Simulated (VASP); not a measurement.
# Bi2Te2O (P2_1) in VASP: single point with PBE

Aim: the single point of Bi2Te2O with PBE.

Everything below comes from runs of VASP 6.6.1. Logs are shortened: lines on timing, memory, paths and dates and some standing lists are left out, and cuts for length are marked.

### 1 The cell of the first run

It takes space group P2_1 (No. 4, monoclinic). The conventional cell has a = 4.271 Å, b = 4.279 Å, c = 16.204 Å, α = 90.00°, β = 91.16°, γ = 90.00°. Bi (site symmetry 1) has 6 Te at 2.89 to 3.84 Å within 3.9 Å. Within 3.0 Å of Bi (site symmetry 1) lie 4 O at 2.26 to 2.65 Å. Within 3.8 Å of Te (site symmetry 1) lie 5 Bi at 2.89 to 3.76 Å and 4 O at 3.53 to 3.69 Å. Te (site symmetry 1) has 5 Bi at 3.11 to 3.84 Å within 4.1 Å. Within 3.2 Å of O (site symmetry 1) lie 4 Bi at 2.26 to 2.65 Å and 4 O at 2.94 to 3.11 Å.

### 2 Single point, PBE

INCAR reads:

```
PREC = Accurate
ENCUT = 520
EDIFF = 1E-6
ISMEAR = 0
SIGMA = 0.1
LREAL = F
LASPH = T
NELM = 100
ALGO = Normal
ISIF = 2
LWAVE = F
LCHARG = F
GGA = PE
NBANDS = 59
```

KPOINTS reads:

```
regular mesh
0
Gamma
  4 4 1
```

POSCAR reads:

```
Bi2Te2O
1.0
    4.2707830088      0.0000000000     -0.0047085687
    0.0000000000      4.2786425898      0.0000000000
   -0.3109754384      0.0000000000     16.2013203526
Bi Te O
4 4 2
Direct
    0.7674589825      0.5444664204      0.6431200657
    0.2132682522      0.9345120728      0.9264373450
    0.7867317478      0.4345120728      0.0735626550
    0.2325410175      0.0444664204      0.3568799343
    0.7549303021      0.4930621646      0.8211062176
    0.2606433727      0.0413864026      0.5939491980
    0.2450696979      0.9930621646      0.1788937824
    0.7393566273      0.5413864026      0.4060508020
    0.7636669524      0.9864325036      0.9995559613
    0.2363330476      0.4864325036      0.0004440387
```

Potentials or basis: VASP PAW PBE potentials, release 64 (Bi_d, Te, O).

Started as:

```console
$ cat potpaw_PBE.64/Bi_d/POTCAR potpaw_PBE.64/Te/POTCAR potpaw_PBE.64/O/POTCAR > POTCAR
$ mpirun -np 1 vasp_std > vasp.out
```

OUTCAR:

```text
PREC = Accurate
   ENCUT = 520
   EDIFF = 1E-6
   ISMEAR = 0
   LREAL = F
   LASPH = T
   NELM = 100
   ISIF = 2
   GGA = PE

 ion  position               nearest neighbor table
   1  0.767  0.544  0.643-   5 2.89   6 3.11   6 3.13   6 3.13   6 3.14
   2  0.213  0.935  0.926-  10 2.26   9 2.29   9 2.62  10 2.65   5 3.19   5 3.46   5 3.51   3 3.71
                             3 3.71   5 3.76
   3  0.787  0.435  0.074-   9 2.26  10 2.29  10 2.62   9 2.65   7 3.19   7 3.46   7 3.51   2 3.71
                             2 3.71   7 3.76
   4  0.233  0.044  0.357-   7 2.89   8 3.11   8 3.13   8 3.13   8 3.14
   5  0.755  0.493  0.821-   1 2.89   2 3.19   2 3.46   2 3.51   2 3.76
   6  0.261  0.041  0.594-   1 3.11   1 3.13   1 3.13   1 3.14
   7  0.245  0.993  0.179-   4 2.89   3 3.19   3 3.46   3 3.51   3 3.76
   8  0.739  0.541  0.406-   4 3.11   4 3.13   4 3.13   4 3.14
   9  0.764  0.986  1.000-   3 2.26   2 2.29   2 2.62   3 2.65
  10  0.236  0.486  0.000-   2 2.26   3 2.29   3 2.62   2 2.65

  LATTYP: Found a simple monoclinic cell.
 ALAT       =     4.2707856044
 B/A-ratio  =     1.0018397049
 C/A-ratio  =     3.7942210357
 COS(beta)  =    -0.0202932072

  Lattice vectors:

 A1 = (   4.2707830088,   0.0000000000,  -0.0047085687)
 A2 = (   0.0000000000,   4.2786425898,   0.0000000000)
 A3 = (  -0.3109754384,   0.0000000000,  16.2013203526)

Analysis of symmetry for initial positions (statically):
=====================================================================
 Subroutine PRICEL returns:
 Original cell was already a primitive cell.

 Routine SETGRP: Setting up the symmetry group for a
 simple monoclinic supercell.

 Subroutine GETGRP returns: Found  2 space group operations
 (whereof  1 operations were pure point group operations)
 out of a pool of  4 trial point group operations.

The static configuration has the point symmetry C_1 .
 The point group associated with its full space group is C_2 .

Analysis of symmetry for dynamics (positions and initial velocities):
=====================================================================
 Subroutine PRICEL returns:
 Original cell was already a primitive cell.

 Routine SETGRP: Setting up the symmetry group for a
 simple monoclinic supercell.

 Subroutine GETGRP returns: Found  2 space group operations
 (whereof  1 operations were pure point group operations)
 out of a pool of  4 trial point group operations.

The dynamic configuration has the point symmetry C_1 .
 The point group associated with its full space group is C_2 .

 Subroutine INISYM returns: Found  2 space group operations
 (whereof  1 operations are pure point group operations),
 and found     1 'primitive' translations

----------------------------------------------------------------------------------------

                                     Primitive cell

  volume of cell :     296.0430

  direct lattice vectors                    reciprocal lattice vectors
     4.270783009  0.000000000 -0.004708569     0.234154056  0.000000000  0.004494458
     0.000000000  4.278642590  0.000000000     0.000000000  0.233718984  0.000000000
    -0.310975438  0.000000000 16.201320353     0.000068052  0.000000000  0.061724671

  length of vectors
     4.270785604  4.278642590 16.204304579     0.234197186  0.233718984  0.061724708

  position of ions in fractional coordinates (direct lattice)
     0.767458983  0.544466420  0.643120066
     0.213268252  0.934512073  0.926437345
     0.786731748  0.434512073  0.073562655
     0.232541017  0.044466420  0.356879934
     0.754930302  0.493062165  0.821106218
     0.260643373  0.041386403  0.593949198
     0.245069698  0.993062165  0.178893782
     0.739356627  0.541386403  0.406050802
     0.763666952  0.986432504  0.999555961
     0.236333048  0.486432504  0.000444039

  ion indices of the primitive-cell ions
   primitive index   ion index
                 1           1
                 2           2
                 3           3
                 4           4
                 5           5
                 6           6
                 7           7
                 8           8
                 9           9
                10          10

----------------------------------------------------------------------------------------

 KPOINTS: regular mesh

Automatic generation of k-mesh.
 Grid dimensions read from file:
 generate k-points for:    4    4    1

 Generating k-lattice:

  Cartesian coordinates                     Fractional coordinates (reciprocal lattice)
     0.058538514  0.000000000  0.001123615     0.250000000  0.000000000  0.000000000
     0.000000000  0.058429746  0.000000000     0.000000000  0.250000000  0.000000000
     0.000068052  0.000000000  0.061724671    -0.000000000  0.000000000  1.000000000

  Length of vectors
     0.058549297  0.058429746  0.061724708

  Shift w.r.t. Gamma in fractional coordinates (k-lattice)
     0.000000000  0.000000000  0.000000000

 Subroutine IBZKPT returns following result:
 ===========================================

 Found      9 irreducible k-points:

 Following reciprocal coordinates:
            Coordinates               Weight
  0.000000  0.000000  0.000000      1.000000
  0.250000  0.000000  0.000000      2.000000
  0.500000  0.000000  0.000000      1.000000
  0.000000  0.250000  0.000000      2.000000
  0.250000  0.250000  0.000000      4.000000
  0.500000  0.250000  0.000000      2.000000
  0.000000  0.500000  0.000000      1.000000
  0.250000  0.500000  0.000000      2.000000
  0.500000  0.500000  0.000000      1.000000
   k-points           NKPTS =      9   k-points in BZ     NKDIM =      9   number of bands    NBANDS=     59
   number of dos      NEDOS =    301   number of ions     NIONS =     10
   total plane-waves  NPLWV = 129024
   dimension x,y,z NGX =    32 NGY =   32 NGZ =  126
   dimension x,y,z NGXF=    64 NGYF=   64 NGZF=  252
   ions per type =               4   4   2
   NGX,Y,Z   is equivalent  to a cutoff of  12.46, 12.43, 12.93 a.u.
   NGXF,Y,Z  is equivalent  to a cutoff of  24.91, 24.87, 25.85 a.u.
 SYSTEM =  unknown system
   PREC   = accura    normal or accurate (medium, high low for compatibility)
   ISTART =      0    job   : 0-new  1-cont  2-samecut
   ICHARG =      2    charge: 1-file 2-atom 10-const
   ISPIN  =      1    spin polarized calculation?
   LNONCOLLINEAR =      F non collinear calculations
   LSORBIT =      F    spin-orbit coupling
   LASPH  =      T    aspherical Exc in radial PAW
   ENCUT  =  520.0 eV  38.22 Ry    6.18 a.u.   7.94  7.96 30.13*2*pi/ulx,y,z
   NELM   =    100;   NELMIN=  2; NELMDL= -5     # of ELM steps
   EDIFF  = 0.1E-05   stopping-criterion for ELM
   LREAL  =      F    real-space projection
   EDIFFG = 0.1E-04   stopping-criterion for IOM
   NSW    =      0    number of steps for IOM
   IBRION =     -1    ionic relax: 0-MD 1-quasi-New 2-CG
   NFREE  =      0    steps in history (QN), initial steepest desc. (CG)
   ISIF   =      2    stress and relaxation
   ISYM   =      2    0-nonsym 1-usesym 2-fastsym
   POTIM  = 0.5000    time-step for ionic-motion
   TEBEG  =    0.0;   TEEND  =   0.0 temperature during run
   PSTRESS=    0.0 pullay stress
   NELECT =      96.0000    total number of electrons
   NUPDOWN=      -1.0000    fix difference up-down
   EMIN   =  10.00;   EMAX   =-10.00  energy-range for DOS
   EFERMI =   0.00;   METHOD = LEGACY
   ISMEAR =     0;   SIGMA  =   0.10  broadening in eV -4-tet -1-fermi 0-gaus
   EFERMI_NEDOS =   21; number of points for ismear=-14 and -15
   IALGO  =     38    algorithm
   IMIX   =      4    mixing-type and parameters
     AMIX     =   0.40;   BMIX     =  1.00
     AMIX_MAG =   1.60;   BMIX_MAG =  1.00
  volume/ion in A,a.u.               =      29.60       199.78
  Fermi-wavevector in a.u.,A,eV,Ry     =   1.124727  2.125425 17.211507  1.265010
  Thomas-Fermi vector in A             =   2.261400
   LORBIT       =      0    0 simple, 1 ext, 2 COOP (PROOUT), +10 PAW based schemes
   GGA     = PE    functional components
   LHFCALC =     F    Hartree Fock is set to
   AEXX    =    0.0000 exact exchange contribution
   IVDW    =     0    specifies the selected vdW correction
   LEPSILON=     F    determine dielectric tensor
   LRPA    =     F    only Hartree local field effects (RPA)
 non-spin polarized calculation
 Gauss-broadening in eV      SIGMA  =   0.10
  energy-cutoff  :      520.00
  volume of cell :      296.04
 maximum number of plane-waves:      8008
 NGX is ok and might be reduce to    32

 number of electron      96.0000004 magnetization

 Free energy of the ion-electron system (eV)
  ---------------------------------------------------
  ext. energy  EPLUGINS =         0.00000000
  ---------------------------------------------------
  free energy    TOTEN  =       -42.84331775 eV

  energy without entropy =      -42.84331775  energy(sigma->0) =      -42.84331775

 E-fermi :   5.6352     XC(G=0):  -9.2791

 val. band max:        5.1835671318   @ k =   0.2500   0.0000   0.0000
 cond. band min:       6.0704323133   @ k =   0.5000   0.0000   0.0000
 fundamental gap:      0.8868651814
 Fermi energy:         5.6352329081

 k-point     1 :       0.0000    0.0000    0.0000
  band No.  band energies     occupation
      1     -17.7688      2.00000
      2     -17.6888      2.00000
      3     -17.6789      2.00000
      4     -17.6536      2.00000
      5     -17.6492      2.00000
      6     -17.6313      2.00000
[... 51 lines left out ...]
     58       9.4919      0.00000
     59       9.5019      0.00000

 k-point     2 :       0.2500    0.0000    0.0000
  band No.  band energies     occupation
      1     -17.7634      2.00000
      2     -17.7007      2.00000
      3     -17.6732      2.00000
      4     -17.6516      2.00000
      5     -17.6438      2.00000
      6     -17.6350      2.00000
[... 51 lines left out ...]
     58       8.9580      0.00000
     59       9.4883      0.00000

 k-point     3 :       0.5000    0.0000    0.0000
  band No.  band energies     occupation
      1     -17.7502      2.00000
      2     -17.7283      2.00000
      3     -17.6659      2.00000
      4     -17.6514      2.00000
      5     -17.6426      2.00000
      6     -17.6353      2.00000
[... 51 lines left out ...]
     58       8.8947      0.00000
     59       9.4022      0.00000

 k-point     4 :       0.0000    0.2500    0.0000
  band No.  band energies     occupation
      1     -17.7610      2.00000
      2     -17.6989      2.00000
      3     -17.6699      2.00000
      4     -17.6544      2.00000
      5     -17.6424      2.00000
      6     -17.6353      2.00000
[... 51 lines left out ...]
     58       9.3726      0.00000
     59       9.4683      0.00000

 k-point     5 :       0.2500    0.2500    0.0000
  band No.  band energies     occupation
      1     -17.7628      2.00000
      2     -17.7180      2.00000
      3     -17.6649      2.00000
      4     -17.6482      2.00000
      5     -17.6369      2.00000
      6     -17.6329      2.00000
[... 51 lines left out ...]
     58       9.4554      0.00000
     59      10.0087      0.00000

 k-point     6 :       0.5000    0.2500    0.0000
  band No.  band energies     occupation
      1     -17.7594      2.00000
      2     -17.7434      2.00000
      3     -17.6591      2.00000
      4     -17.6474      2.00000
      5     -17.6323      2.00000
      6     -17.6257      2.00000
[... 51 lines left out ...]
     58       9.5427      0.00000
     59      10.1663      0.00000

 k-point     7 :       0.0000    0.5000    0.0000
  band No.  band energies     occupation
      1     -17.7350      2.00000
      2     -17.7350      2.00000
      3     -17.6572      2.00000
      4     -17.6572      2.00000
      5     -17.6461      2.00000
      6     -17.6461      2.00000
[... 51 lines left out ...]
     58       8.8250      0.00000
     59       9.4353      0.00000

 k-point     8 :       0.2500    0.5000    0.0000
  band No.  band energies     occupation
      1     -17.7497      2.00000
      2     -17.7497      2.00000
      3     -17.6532      2.00000
      4     -17.6532      2.00000
      5     -17.6329      2.00000
      6     -17.6329      2.00000
[... 51 lines left out ...]
     58       9.5359      0.00000
     59      10.1447      0.00000

 k-point     9 :       0.5000    0.5000    0.0000
  band No.  band energies     occupation
      1     -17.7629      2.00000
      2     -17.7629      2.00000
      3     -17.6507      2.00000
      4     -17.6507      2.00000
      5     -17.6244      2.00000
      6     -17.6244      2.00000
[... 51 lines left out ...]
     58       8.7206      0.00000
     59      10.5157      0.00000

------------------------ aborting loop because EDIFF is reached ----------------------------------------

  FORCE on cell =-STRESS in cart. coord.  units (eV):
  Direction    XX          YY          ZZ          XY          YZ          ZX
  --------------------------------------------------------------------------------------
  -------------------------------------------------------------------------------------
  Total       -0.0213648     -0.0562950      0.1063728      0.0000000      0.0000000     -0.0735817
  in kB       -0.1156257     -0.3046672      0.5756873      0.0000000      0.0000000     -0.3982222
  external PRESSURE =       0.0517981 kB  Pullay stress =       0.0000000 kB

 VOLUME and BASIS-vectors are now :
 -----------------------------------------------------------------------------
  energy-cutoff  :      520.00
  volume of cell :      296.04
      direct lattice vectors                 reciprocal lattice vectors
     4.270783009  0.000000000 -0.004708569     0.234154056  0.000000000  0.004494458
     0.000000000  4.278642590  0.000000000     0.000000000  0.233718984  0.000000000
    -0.310975438  0.000000000 16.201320353     0.000068052  0.000000000  0.061724671

 POSITION                                       TOTAL-FORCE (eV/Angst)
 -----------------------------------------------------------------------------------
      3.07766      2.32958     10.41578        -0.004637      0.004130     -0.013107
      0.62272      3.99844     15.00850         0.017839      0.016708     -0.011887
      3.33708      1.85912      1.18811        -0.017839      0.016708      0.011887
      0.88215      0.19026      5.78083         0.004637      0.004130      0.013107
      2.96880      2.10964     13.29945         0.003950     -0.000410      0.011787
      0.92845      0.17708      9.62153        -0.001013     -0.007243     -0.045735
      0.99101      4.24896      2.89716        -0.003950     -0.000410     -0.011787
      3.03136      2.31640      6.57508         0.001013     -0.007243      0.045735
      2.95062      4.22059     16.19053         0.000762     -0.013185     -0.001811
      1.00919      2.08127      0.00608        -0.000762     -0.013185      0.001811
 -----------------------------------------------------------------------------------
    total drift:                               -0.000000      0.002316     -0.000001

  FREE ENERGIE OF THE ION-ELECTRON SYSTEM (eV)
  ---------------------------------------------------
  free  energy   TOTEN  =       -42.8433177514 eV

  energy  without entropy=      -42.8433177513  energy(sigma->0) =      -42.84331775
```

It took 2.5 min on 1 thread of Intel Xeon Platinum 8488C (Sapphire Rapids), shared host; peak memory 0.42 GiB.

What came out:

```
Free energy            : -42.8433 eV
Pressure               : 0.0 GPa
Largest force          : 0.046 eV/Å
Band gap on the k mesh : 0.89 eV (least direct gap 0.92 eV)
```

Forces in eV/Å, atoms in the order of the input:
```
Bi  -0.005  0.004 -0.013
Bi   0.018  0.017 -0.012
Bi  -0.018  0.017  0.012
Bi   0.005  0.004  0.013
Te   0.004  0.000  0.012
Te  -0.001 -0.007 -0.046
Te  -0.004  0.000 -0.012
Te   0.001 -0.007  0.046
O    0.001 -0.013 -0.002
O   -0.001 -0.013  0.002
```

Stress tensor (GPa, compression positive):
```
-0.01  0.00 -0.04
 0.00 -0.03  0.00
-0.04  0.00  0.06
```

Levels at points of the mesh, in eV from the valence-band top:
```
           k point  band 44  band 45  band 46  band 47  band 48  band 49  band 50  band 51  band 52  band 53
(0.00, 0.00, 0.00)    -0.62    -0.61    -0.22    -0.19    -0.18     0.92     1.62     2.67     3.31     3.38
(0.50, 0.00, 0.00)    -0.56    -0.36    -0.29    -0.04    -0.03     0.89     0.95     1.24     1.24     2.24
(0.00, 0.50, 0.00)    -0.60    -0.24    -0.24    -0.10    -0.10     0.95     0.95     1.26     1.26     2.31
(0.50, 0.50, 0.00)    -1.77    -1.25    -1.25    -0.75    -0.75     1.81     1.81     2.67     2.67     3.19
```

Caveat: spin-orbit coupling is left out, which moves the levels of the heavy elements; this functional lacks dispersion, which binds layers or chains, so the pressure and a relaxed spacing across them are unreliable. A k mesh can miss the band edges.
